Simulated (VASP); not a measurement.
# IrRu2 (P-3m1) in VASP: single point with PBE

Aim: the single point of IrRu2 with PBE.

Everything below comes from runs of VASP 6.6.1. Logs are shortened: lines on timing, memory, paths and dates and some standing lists are left out, and cuts for length are marked.

### 1 The cell of the first run

Symmetry: P-3m1, No. 164, trigonal system. The conventional cell has a = 2.730 Å, b = 2.730 Å, c = 13.027 Å, α = 90.00°, β = 90.00°, γ = 120.00°. Ru (site symmetry 3m) has 12 Ru at 2.65 to 2.73 Å within 3.5 Å. Within 3.5 Å of Ru (site symmetry 3m) lie 9 Ru at 2.65 to 2.73 Å and 3 Ir at 2.69 Å. Within 3.5 Å of Ir (site symmetry 3m) lie 3 Ru at 2.69 Å and 9 Ir at 2.73 to 2.77 Å.

### 2 Single point, PBE

Contents of INCAR:

```
  ALGO = Fast
  EDIFF = 1E-6
  ENCUT = 520
  GGA = PE
  ISIF = 2
  ISMEAR = 0
  LASPH = True
  LCHARG = False
  LREAL = False
  LWAVE = False
  NBANDS = 46
  NELM = 100
  PREC = Accurate
  SIGMA = 0.1
```

Contents of KPOINTS:

```
k-points
0
Gamma
  18 18 4
```

Contents of POSCAR:

```
IrRu2
1.0
    2.7304351231     -0.0000000289      0.0000000000
   -1.3652175366      2.3646261944      0.0000000000
    0.0000000000      0.0000000000     13.0268530000
Ru Ir
4 2
Direct
    0.3333333333      0.6666666667      0.9175620000
    0.3333333333      0.6666666667      0.2457600000
    0.6666666667      0.3333333333      0.0824380000
    0.6666666667      0.3333333333      0.7542400000
    0.3333333333      0.6666666667      0.5872950000
    0.6666666667      0.3333333333      0.4127050000
```

Potentials or basis: VASP PAW PBE potentials, release 64 (Ru_pv, Ir).

Run with:

```bash
cat potpaw_PBE.64/Ru_pv/POTCAR potpaw_PBE.64/Ir/POTCAR > POTCAR
mpirun -np 1 vasp_std > vasp.out
```

OUTCAR:

```text
EDIFF = 1E-6
   ENCUT = 520
   GGA = PE
   ISIF = 2
   ISMEAR = 0
   LASPH = True
   LREAL = False
   NELM = 100
   PREC = Accurate

 ion  position               nearest neighbor table
   1  0.333  0.667  0.918-   4 2.65   4 2.65   4 2.65   3 2.66   3 2.66   3 2.66
   2  0.333  0.667  0.246-   3 2.65   3 2.65   3 2.65   6 2.69   6 2.69   6 2.69
   3  0.667  0.333  0.082-   2 2.65   2 2.65   2 2.65   1 2.66   1 2.66   1 2.66
   4  0.667  0.333  0.754-   1 2.65   1 2.65   1 2.65   5 2.69   5 2.69   5 2.69
   5  0.333  0.667  0.587-   4 2.69   4 2.69   4 2.69   6 2.77   6 2.77   6 2.77
   6  0.667  0.333  0.413-   2 2.69   2 2.69   2 2.69   5 2.77   5 2.77   5 2.77

  LATTYP: Found a hexagonal cell.
 ALAT       =     2.7304351231
 C/A-ratio  =     4.7709805993

  Lattice vectors:

 A1 = (   2.7304351231,  -0.0000000289,   0.0000000000)
 A2 = (  -1.3652175366,   2.3646261944,   0.0000000000)
 A3 = (   0.0000000000,   0.0000000000,  13.0268530000)

Analysis of symmetry for initial positions (statically):
=====================================================================
 Subroutine PRICEL returns:
 Original cell was already a primitive cell.

 Routine SETGRP: Setting up the symmetry group for a
 hexagonal supercell.

 Subroutine GETGRP returns: Found 12 space group operations
 (whereof 12 operations were pure point group operations)
 out of a pool of 24 trial point group operations.

The static configuration has the point symmetry D_3d.

Analysis of symmetry for dynamics (positions and initial velocities):
=====================================================================
 Subroutine PRICEL returns:
 Original cell was already a primitive cell.

 Routine SETGRP: Setting up the symmetry group for a
 hexagonal supercell.

 Subroutine GETGRP returns: Found 12 space group operations
 (whereof 12 operations were pure point group operations)
 out of a pool of 24 trial point group operations.

The dynamic configuration has the point symmetry D_3d.

 Subroutine INISYM returns: Found 12 space group operations
 (whereof 12 operations are pure point group operations),
 and found     1 'primitive' translations

----------------------------------------------------------------------------------------

                                     Primitive cell

  volume of cell :      84.1073

  direct lattice vectors                    reciprocal lattice vectors
     2.730435123 -0.000000029  0.000000000     0.366241995  0.211449909  0.000000000
    -1.365217537  2.364626194  0.000000000     0.000000004  0.422899826  0.000000000
     0.000000000  0.000000000 13.026853000     0.000000000  0.000000000  0.076764511

  length of vectors
     2.730435123  2.730435123 13.026853000     0.422899826  0.422899826  0.076764511

  position of ions in fractional coordinates (direct lattice)
     0.333333333  0.666666667  0.917562000
     0.333333333  0.666666667  0.245760000
     0.666666667  0.333333333  0.082438000
     0.666666667  0.333333333  0.754240000
     0.333333333  0.666666667  0.587295000
     0.666666667  0.333333333  0.412705000

  ion indices of the primitive-cell ions
   primitive index   ion index
                 1           1
                 2           2
                 3           3
                 4           4
                 5           5
                 6           6

----------------------------------------------------------------------------------------

 KPOINTS: k-points

Automatic generation of k-mesh.
 Grid dimensions read from file:
 generate k-points for:   18   18    4

 Generating k-lattice:

  Cartesian coordinates                     Fractional coordinates (reciprocal lattice)
     0.020346777  0.011747217  0.000000000     0.055555556  0.000000000  0.000000000
     0.000000000  0.023494435  0.000000000     0.000000000  0.055555556  0.000000000
     0.000000000  0.000000000  0.019191128     0.000000000  0.000000000  0.250000000

  Length of vectors
     0.023494435  0.023494435  0.019191128

  Shift w.r.t. Gamma in fractional coordinates (k-lattice)
     0.000000000  0.000000000  0.000000000

 Subroutine IBZKPT returns following result:
 ===========================================

 Found    138 irreducible k-points:

 Following reciprocal coordinates:
            Coordinates               Weight
  0.000000  0.000000  0.000000      1.000000
  0.055556 -0.000000  0.000000      6.000000
  0.111111 -0.000000  0.000000      6.000000
  0.166667  0.000000  0.000000      6.000000
  0.222222 -0.000000  0.000000      6.000000
  0.277778 -0.000000  0.000000      6.000000
[... 16 lines left out ...]
  0.333333  0.111111  0.000000     12.000000
  0.388889  0.111111  0.000000     12.000000
 [... further k-points ...]
   k-points           NKPTS =    138   k-points in BZ     NKDIM =    138   number of bands    NBANDS=     46
   number of dos      NEDOS =    301   number of ions     NIONS =      6
   total plane-waves  NPLWV =  39200
   dimension x,y,z NGX =    20 NGY =   20 NGZ =   98
   dimension x,y,z NGXF=    40 NGYF=   40 NGZF=  196
   ions per type =               4   2
   NGX,Y,Z   is equivalent  to a cutoff of  12.18, 12.18, 12.51 a.u.
   NGXF,Y,Z  is equivalent  to a cutoff of  24.35, 24.35, 25.01 a.u.
 SYSTEM =  unknown system
   PREC   = accura    normal or accurate (medium, high low for compatibility)
   ISTART =      0    job   : 0-new  1-cont  2-samecut
   ICHARG =      2    charge: 1-file 2-atom 10-const
   ISPIN  =      1    spin polarized calculation?
   LNONCOLLINEAR =      F non collinear calculations
   LSORBIT =      F    spin-orbit coupling
   LASPH  =      T    aspherical Exc in radial PAW
   ENCUT  =  520.0 eV  38.22 Ry    6.18 a.u.   5.08  5.08 24.22*2*pi/ulx,y,z
   NELM   =    100;   NELMIN=  2; NELMDL= -5     # of ELM steps
   EDIFF  = 0.1E-05   stopping-criterion for ELM
   LREAL  =      F    real-space projection
   EDIFFG = 0.1E-04   stopping-criterion for IOM
   NSW    =      0    number of steps for IOM
   IBRION =     -1    ionic relax: 0-MD 1-quasi-New 2-CG
   NFREE  =      0    steps in history (QN), initial steepest desc. (CG)
   ISIF   =      2    stress and relaxation
   ISYM   =      2    0-nonsym 1-usesym 2-fastsym
   POTIM  = 0.5000    time-step for ionic-motion
   TEBEG  =    0.0;   TEEND  =   0.0 temperature during run
   PSTRESS=    0.0 pullay stress
   NELECT =      74.0000    total number of electrons
   NUPDOWN=      -1.0000    fix difference up-down
   EMIN   =  10.00;   EMAX   =-10.00  energy-range for DOS
   EFERMI =   0.00;   METHOD = LEGACY
   ISMEAR =     0;   SIGMA  =   0.10  broadening in eV -4-tet -1-fermi 0-gaus
   EFERMI_NEDOS =   21; number of points for ismear=-14 and -15
   IALGO  =     68    algorithm
   IMIX   =      4    mixing-type and parameters
     AMIX     =   0.40;   BMIX     =  1.00
     AMIX_MAG =   1.60;   BMIX_MAG =  1.00
  volume/ion in A,a.u.               =      14.02        94.60
  Fermi-wavevector in a.u.,A,eV,Ry     =   1.568703  2.964419 33.481621  2.460830
  Thomas-Fermi vector in A             =   2.670695
   LORBIT       =      0    0 simple, 1 ext, 2 COOP (PROOUT), +10 PAW based schemes
   GGA     = PE    functional components
   LHFCALC =     F    Hartree Fock is set to
   AEXX    =    0.0000 exact exchange contribution
   IVDW    =     0    specifies the selected vdW correction
   LEPSILON=     F    determine dielectric tensor
   LRPA    =     F    only Hartree local field effects (RPA)
 non-spin polarized calculation
 RMM-DIIS sequential band-by-band and
 Gauss-broadening in eV      SIGMA  =   0.10
  energy-cutoff  :      520.00
  volume of cell :       84.11
 maximum number of plane-waves:      2292
   NGX = 11   NGY = 11   NGZ = 49

 number of electron      74.0000011 magnetization

 Free energy of the ion-electron system (eV)
  ---------------------------------------------------
  ext. energy  EPLUGINS =         0.00000000
  ---------------------------------------------------
  free energy    TOTEN  =       -54.73489514 eV

  energy without entropy =      -54.71057972  energy(sigma->0) =      -54.72273743

 E-fermi :  11.7752     XC(G=0): -13.9650

 val. band max:       11.7749824715   @ k =   0.1111  -0.0000   0.5000
 cond. band min:      11.7756077485   @ k =   0.2222   0.1111   0.5000
 fundamental gap:      0.0006252770
 Fermi energy:        11.7751635960

 k-point     1 :       0.0000    0.0000    0.0000
  band No.  band energies     occupation
      1     -31.8524      2.00000
      2     -31.6348      2.00000
      3     -31.2707      2.00000
      4     -31.0579      2.00000
      5     -31.0579      2.00000
      6     -31.0450      2.00000
[... 38 lines left out ...]
     45      12.7413      0.00000
     46      12.7518      0.00000

 k-point     2 :       0.0556   -0.0000    0.0000
  band No.  band energies     occupation
      1     -31.8444      2.00000
      2     -31.6321      2.00000
      3     -31.2772      2.00000
      4     -31.0809      2.00000
      5     -31.0641      2.00000
      6     -31.0612      2.00000
[... 38 lines left out ...]
     45      12.7139      0.00000
     46      12.7607      0.00000

 k-point     3 :       0.1111   -0.0000    0.0000
  band No.  band energies     occupation
      1     -31.8213      2.00000
      2     -31.6253      2.00000
      3     -31.3002      2.00000
      4     -31.1449      2.00000
      5     -31.1063      2.00000
      6     -31.0819      2.00000
[... 38 lines left out ...]
     45      12.8868      0.00000
     46      13.1864      0.00000

 k-point     4 :       0.1667    0.0000    0.0000
  band No.  band energies     occupation
      1     -31.7854      2.00000
      2     -31.6185      2.00000
      3     -31.3483      2.00000
      4     -31.2394      2.00000
      5     -31.1741      2.00000
      6     -31.1205      2.00000
[... 920 lines left out ...]
     45      13.4420      0.00000
     46      15.6899      0.00000

 k-point    23 :       0.3333    0.1111    0.0000
  band No.  band energies     occupation
      1     -31.7384      2.00000
      2     -31.7137      2.00000
      3     -31.6614      2.00000
      4     -31.5813      2.00000
      5     -31.4476      2.00000
      6     -31.3157      2.00000
[... 38 lines left out ...]
     45      14.2402      0.00000
     46      16.4987      0.00000

 k-point    24 :       0.3889    0.1111    0.0000
  band No.  band energies     occupation
      1     -31.7765      2.00000
      2     -31.7490      2.00000
      3     -31.7101      2.00000
      4     -31.6094      2.00000
      5     -31.4213      2.00000
      6     -31.3335      2.00000
[... 38 lines left out ...]
     45      15.1858      0.00000
     46      16.8012      0.00000

 [... further k-points ...]

------------------------ aborting loop because EDIFF is reached ----------------------------------------

  FORCE on cell =-STRESS in cart. coord.  units (eV):
  Direction    XX          YY          ZZ          XY          YZ          ZX
  --------------------------------------------------------------------------------------
  -------------------------------------------------------------------------------------
  Total        0.0510296      0.0510296      0.0483867     -0.0000000     -0.0000000     -0.0000000
  in kB        0.9720729      0.9720729      0.9217288     -0.0000000     -0.0000000     -0.0000000
  external PRESSURE =       0.9552916 kB  Pullay stress =       0.0000000 kB

 VOLUME and BASIS-vectors are now :
 -----------------------------------------------------------------------------
  energy-cutoff  :      520.00
  volume of cell :       84.11
      direct lattice vectors                 reciprocal lattice vectors
     2.730435123 -0.000000029  0.000000000     0.366241995  0.211449909  0.000000000
    -1.365217537  2.364626194  0.000000000     0.000000004  0.422899826  0.000000000
     0.000000000  0.000000000 13.026853000     0.000000000  0.000000000  0.076764511

 POSITION                                       TOTAL-FORCE (eV/Angst)
 -----------------------------------------------------------------------------------
      0.00000      1.57642     11.95295         0.000000     -0.000000      0.001822
      0.00000      1.57642      3.20148        -0.000000     -0.000000     -0.008236
      1.36522      0.78821      1.07391        -0.000000      0.000000     -0.001822
      1.36522      0.78821      9.82537        -0.000000      0.000000      0.008236
      0.00000      1.57642      7.65061         0.000000      0.000000      0.020165
      1.36522      0.78821      5.37625         0.000000      0.000000     -0.020165
 -----------------------------------------------------------------------------------
    total drift:                                0.000000     -0.000000      0.000000

  FREE ENERGIE OF THE ION-ELECTRON SYSTEM (eV)
  ---------------------------------------------------
  free  energy   TOTEN  =       -54.7348951351 eV

  energy  without entropy=      -54.7105797233  energy(sigma->0) =      -54.72273743
```

Wall time 14 min (1 thread of Intel Xeon 8481C, shared host); peak memory 0.51 GiB.

Results:

| Property | Result |
| --- | --- |
| Free energy | -54.7349 eV |
| Pressure | 0.1 GPa |
| Largest force | 0.020 eV/Å |
| Band gap on the k mesh | zero (bands 37 and 38 overlap by 2.58 eV) |

Forces in eV/Å, atoms in the order of the input:
```
Ru   0.000  0.000  0.002
Ru   0.000  0.000 -0.008
Ru   0.000  0.000 -0.002
Ru   0.000  0.000  0.008
Ir   0.000  0.000  0.020
Ir   0.000  0.000 -0.020
```

Caveat: spin-orbit coupling is left out, which moves the levels of the heavy elements.
